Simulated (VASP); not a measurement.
Set up this calculation in VASP 6.6.1, as the native input.

* Task: single point
* Functional: PBE
* Potentials or basis: VASP PAW PBE potentials, release 64 (H, Si, B)
* Cutoff: 520 eV
* k mesh: 2 × 2 × 1
* Occupations: gaussian, width 0.02 eV
* Spin: no spin polarisation
* Dipole correction: no
* Further INCAR settings: LREAL = Auto; ALGO = Normal; EDIFF = 1e-06; NBANDS = 55

The structure of Si16BH7 lies in POSCAR:

```
Si16BH7
1.0
    7.6791800000      0.0000000000      0.0000000000
    3.8395900000      6.6503650000      0.0000000000
    0.0000000000      0.0000000000     16.4187650000
H Si B
7 16 1
Direct
    0.1666666600      0.1666666600      0.0609059200
    0.6666666400      0.1666666600      0.0609059200
    0.1666666600      0.6666666300      0.0609059200
    0.6666666400      0.6666666300      0.0609059200
    1.0047692305      0.4664694328      0.4769081771
    0.6515213733      1.0996654823      0.4691595400
    0.8639975780      0.8066067891      0.5054721443
    0.1666666600      0.1666666600      0.1522648000
    0.6666666400      0.1666666600      0.1522648000
    0.1666666600      0.6666666300      0.1522648000
    0.6666666400      0.6666666300      0.1522648000
   -0.1677963142      0.3330899756      0.1980660628
    0.3328446511      0.3328031889      0.1976401879
   -0.1653328981      0.8331645642      0.1985500377
    0.3349713319      0.8346046046      0.2029958379
   -0.1932837781      0.3257194523      0.3397890993
    0.3353271493      0.3227331692      0.3404271852
   -0.1718173304      0.7974803374      0.3418241579
    0.3230596351      0.7854268189      0.3507052533
   -0.0151828507     -0.0023450271      0.3886389778
    0.4818413948     -0.0256834594      0.3551408465
    0.0022337088      0.4614068148      0.3856445963
    0.4988641744      0.4666135898      0.4150902119
    0.8142627275      0.9474793599      0.4610775536
```

The input as run:

INCAR

```
SYSTEM = Si16BH7
ALGO = Normal
EDIFF = 1E-6
ENCUT = 520
GGA = PE
ISIF = 2
ISMEAR = 0
LASPH = .True.
LCHARG = .True.
LELF = .True.
LREAL = Auto
LVHAR = .True.
LWAVE = .False.
NBANDS = 55
NELM = 100
PREC = Accurate
SIGMA = 0.02
```

KPOINTS

```
k-points
0
Gamma
  2 2 1
  0 0 0
```

Potentials or basis: VASP PAW PBE potentials, release 64 (H, Si, B).

Command:

```sh
$ cat potpaw_PBE.64/H/POTCAR potpaw_PBE.64/Si/POTCAR potpaw_PBE.64/B/POTCAR > POTCAR
$ mpirun -np 1 vasp_std > vasp.out
```

It gave:

```yaml
Largest_force: 0.338 eV/Å
Band_gap_on_the_k_mesh: 0.75 eV, indirect (least direct gap 0.77 eV)
```

Caveat: the k points lie up to 0.47 Å⁻¹ apart.

Run time: 6.6 min on 1 thread of AMD EPYC 7R13 Processor (Zen 3) (shared host), peak memory 0.84 GiB.
